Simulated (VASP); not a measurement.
# InSe (C2/m) in VASP: a series of runs, part 2 of 2

VASP 6.6.1. The steps go on from the part before.

### 5 Single point, LDA (27.99 Å³/atom)

This run uses another cell than the first one, of 27.99 Å³/atom.

File INCAR:

```
SYSTEM = InSe
ALGO = Normal
EDIFF = 1E-6
ENCUT = 520
ISIF = 2
ISMEAR = -1
LASPH = .True.
LCHARG = .True.
LELF = .True.
LREAL = .False.
LVHAR = .True.
LWAVE = .False.
NBANDS = 27
NELM = 60
PREC = Accurate
SIGMA = 0.05
```

File KPOINTS:

```
k-points
0
Gamma
  7 7 6
  0 0 0
```

File POSCAR:

```
InSe
1.0
    5.7872883920     -2.0408589492      0.0000000000
    5.7872883920      2.0408589492      0.0000000000
   -1.7116673433      0.0000000000      4.7393244240
In Se
2 2
Direct
    0.8882032500      0.8882032500      0.0468413600
    0.1117967500      0.1117967500      0.9531586400
    0.6609275900      0.6609275900      0.6689556200
    0.3390724100      0.3390724100      0.3310443800
```

The run is started by

```bash
$ cat potpaw_LDA.64/In_d/POTCAR potpaw_LDA.64/Se/POTCAR > POTCAR
$ mpirun -np 1 vasp_std > vasp.out
```

It took 6.7 min on 1 thread of Oxide Virtual Turin-like, shared host; peak memory 0.35 GiB.

It converged, with:

```
Free energy            : -16.5626 eV
Pressure               : -1.7 GPa
Largest force          : 0.086 eV/Å
Band gap on the k mesh : 1.04 eV (least direct gap 1.14 eV)
```

Forces in eV/Å, atoms in the order of the input:
```
In   0.029  0.000 -0.012
In  -0.029  0.000  0.012
Se   0.012  0.000 -0.086
Se  -0.012  0.000  0.086
```

Stress tensor (GPa, compression positive):
```
-2.13  0.00  0.08
 0.00 -1.55  0.00
 0.08  0.00 -1.44
```

Levels at points of the mesh, in eV from the valence-band top:
```tsv
k point	band 16	band 17	band 18	band 19	band 20	band 21	band 22	band 23
(0.00, 0.00, 0.00)	-2.31	-2.00	-1.38	-1.15	2.68	2.94	3.57	4.82
(0.00, 0.00, 0.50)	-1.79	-1.48	-1.06	-0.38	1.04	2.03	3.53	3.85
```

Caveat: spin-orbit coupling is left out, which moves the levels of the heavy elements. A k mesh can miss the band edges.

### 6 Single point, LDA (29.13 Å³/atom)

This run uses another cell than the first one, of 29.13 Å³/atom.

File INCAR:

```
SYSTEM = InSe
PREC = Accurate
ENCUT = 520
EDIFF = 1E-7
ISMEAR = -1
SIGMA = 0.05
LREAL = .FALSE.
LASPH = .TRUE.
NELM = 60
ALGO = Normal
ISIF = 2
LWAVE = .FALSE.
LCHARG = .FALSE.
GGA = CA
NBANDS = 27
```

File KPOINTS:

```
Automatic mesh
0
G
  7 7 6
  0 0 0
```

File POSCAR:

```
InSe
1.0
    5.8649793859     -2.0682562983      0.0000000000
    5.8649793859      2.0682562983      0.0000000000
   -1.7346454858      0.0000000000      4.8029471088
In Se
2 2
Direct
    0.8882032500      0.8882032500      0.0468413600
    0.1117967500      0.1117967500      0.9531586400
    0.6609275900      0.6609275900      0.6689556200
    0.3390724100      0.3390724100      0.3310443800
```

Potentials or basis: VASP PAW LDA potentials, release 64 (In_d, Se).

The run is started by

```bash
$ cat potpaw_LDA.64/In_d/POTCAR potpaw_LDA.64/Se/POTCAR > POTCAR
$ mpirun -np 1 vasp_std > vasp.out
```

Wall time 8 min (1 thread of Oxide Virtual Turin-like, shared host); peak memory 0.36 GiB.

It converged, with:

| Property | Result |
| --- | --- |
| Free energy | -16.4876 eV |
| Pressure | -3.5 GPa |
| Largest force | 0.210 eV/Å |
| Band gap on the k mesh | 0.97 eV (least direct gap 1.02 eV) |

Forces on the atoms (eV/Å):
```
In  -0.144  0.000  0.026
In   0.144  0.000 -0.026
Se  -0.006  0.000  0.210
Se   0.006  0.000 -0.210
```

Stress tensor (GPa, compression positive):
```
-4.20  0.00  0.01
 0.00 -3.45  0.00
 0.01  0.00 -2.97
```

Levels at points of the mesh, in eV from the valence-band top:
| k point | band 15 | band 16 | band 17 | band 18 | band 19 | band 20 | band 21 | band 22 | band 23 | band 24 |
| --- | --- | --- | --- | --- | --- | --- | --- | --- | --- | --- |
| (0.00, 0.00, 0.00) | -3.70 | -2.18 | -1.91 | -1.29 | -1.09 | 2.55 | 2.93 | 3.51 | 4.73 | 5.37 |
| (0.00, 0.00, 0.50) | -2.11 | -1.71 | -1.39 | -1.02 | -0.36 | 0.97 | 1.99 | 3.42 | 3.82 | 6.23 |

Caveat: the cell stands under tension; spin-orbit coupling is left out, which moves the levels of the heavy elements. A k mesh can miss the band edges.

### 7 Single point, LDA (29.70 Å³/atom)

This run uses another cell than the first one, of 29.70 Å³/atom.

File INCAR:

```
SYSTEM = InSe
PREC = Accurate
ENCUT = 520
EDIFF = 1E-6
ISMEAR = -1
SIGMA = 0.05
LREAL = .False.
LASPH = .True.
NELM = 80
ALGO = Normal
ISIF = 2
LWAVE = .False.
LCHARG = .False.
GGA = CA
NBANDS = 27
```

File KPOINTS:

```
regular mesh
0
Gamma
  7 7 6
  0 0 0
```

File POSCAR:

```
InSe
1.0
    5.9030647348     -2.0816869103      0.0000000000
    5.9030647348      2.0816869103      0.0000000000
   -1.7459097331      0.0000000000      4.8341359509
In Se
2 2
Direct
    0.8882032500      0.8882032500      0.0468413600
    0.1117967500      0.1117967500      0.9531586400
    0.6609275900      0.6609275900      0.6689556200
    0.3390724100      0.3390724100      0.3310443800
```

The run is started by

```bash
$ cat potpaw_LDA.64/In_d/POTCAR potpaw_LDA.64/Se/POTCAR > POTCAR
$ mpirun -np 1 vasp_std > vasp.out
```

It took 5.9 min on 1 thread of Oxide Virtual Turin-like, shared host; peak memory 0.37 GiB.

The run converged. Its results:

```
Free energy            : -16.4322 eV
Pressure               : -4.3 GPa
Largest force          : 0.340 eV/Å
Band gap on the k mesh : 0.94 eV (least direct gap 0.96 eV)
```

Forces in eV/Å, atoms in the order of the input:
```
In  -0.221  0.000  0.043
In   0.221  0.000 -0.043
Se  -0.014  0.000  0.340
Se   0.014  0.000 -0.340
```

Stress tensor (GPa, compression positive):
```
-5.03  0.00 -0.02
 0.00 -4.21  0.00
-0.02  0.00 -3.58
```

Levels at points of the mesh, in eV from the valence-band top:
| k point | band 17 | band 18 | band 19 | band 20 | band 21 | band 22 |
| --- | --- | --- | --- | --- | --- | --- |
| (0.00, 0.00, 0.00) | -1.86 | -1.25 | -1.06 | 2.47 | 2.93 | 3.48 |
| (0.00, 0.00, 0.50) | -1.35 | -0.99 | -0.36 | 0.94 | 1.97 | 3.36 |

Caveat: the cell stands under tension; spin-orbit coupling is left out, which moves the levels of the heavy elements.

### 8 The runs side by side

```tsv
level	potentials or basis	cell	k mesh	grid for exact exchange (PRECFOCK)	share of exact exchange	screening parameter	gap on the mesh (eV)	pressure (GPa)	largest force (eV/Å)
PBE-based screened hybrid with 25 % exact exchange	VASP PAW PBE potentials, release 64 (In_d, Se)	a = 6.178, b = 6.178, c = 5.073 Å, angles 108.7, 108.7, 38.8°, 4 atoms	4 × 4 × 3	Normal	0.25	0.3 1/Å	1.92	-0.1	0.09
PBEsol-based screened hybrid with 25 % exact exchange	VASP PAW PBE potentials, release 64 (In_d, Se)	a = 6.178, b = 6.178, c = 5.073 Å, angles 108.7, 108.7, 38.8°, 4 atoms	4 × 4 × 3	Normal	0.25	0.207 1/Å	2.00	-2.2	0.22
LDA	VASP PAW LDA potentials, release 64 (In_d, Se)	a = 6.052, b = 6.052, c = 4.969 Å, angles 108.7, 108.7, 38.8°, 4 atoms	7 × 7 × 6	-	-	-	1.11	0.6	0.44
LDA	VASP PAW LDA potentials, release 64 (In_d, Se)	a = 6.137, b = 6.137, c = 5.039 Å, angles 108.7, 108.7, 38.8°, 4 atoms	7 × 7 × 6	-	-	-	1.04	-1.7	0.09
LDA	VASP PAW LDA potentials, release 64 (In_d, Se)	a = 6.219, b = 6.219, c = 5.107 Å, angles 108.7, 108.7, 38.8°, 4 atoms	7 × 7 × 6	-	-	-	0.97	-3.5	0.21
LDA	VASP PAW LDA potentials, release 64 (In_d, Se)	a = 6.259, b = 6.259, c = 5.140 Å, angles 108.7, 108.7, 38.8°, 4 atoms	7 × 7 × 6	-	-	-	0.94	-4.3	0.34
```

Alike in all rows: task single point; no spin polarisation; cutoff (eV) 520; smearing fermi-dirac 0.05 eV.

Caveats: some runs use coarse meshes; spin-orbit coupling is left out, which moves the levels of the heavy elements; the PAW data sets were made with another functional, which shifts forces and pressure a little (at least some runs); the cell stands under tension (at least some runs).

Absolute energies hang on the potentials; compare differences alone.
